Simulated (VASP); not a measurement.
A run of VASP 6.6.1:

Contents of INCAR:

```
PREC = Accurate
ENCUT = 500
EDIFF = 1E-6
ISMEAR = 0
SIGMA = 0.01
LREAL = F
LASPH = T
NELM = 120
ALGO = Normal
ISIF = 2
LWAVE = F
LCHARG = T
LELF = T
LVHAR = T
NBANDS = 16
GGA_COMPAT = F
```

KPOINTS

```
regular mesh
0
Gamma
  10 10 10
```

POSCAR

```
InP
1.0
    0.0000000000      2.8545482050      2.8545482050
    2.8545482050      0.0000000000      2.8545482050
    2.8545482050      2.8545482050      0.0000000000
In P
1 1
Direct
    0.0000000000      0.0000000000      0.0000000000
    0.2500000000      0.2500000000      0.2500000000
```

Potentials or basis: VASP PAW LDA potentials, release 64 (In_d, P).

The run is started by

```console
$ cat potpaw_LDA.64/In_d/POTCAR potpaw_LDA.64/P/POTCAR > POTCAR
$ mpirun -np 1 vasp_std > vasp.out
```

Hardware: 1 thread of Intel(R) Xeon(R) Processor (Emerald Rapids), on a shared host.

Q: How long does it take, and how much memory?

A: Wall time 30 s on 1 thread of Intel(R) Xeon(R) Processor (Emerald Rapids), with other jobs on the host, peak memory 0.17 GiB. Counts: scf iterations 13, k points 47.
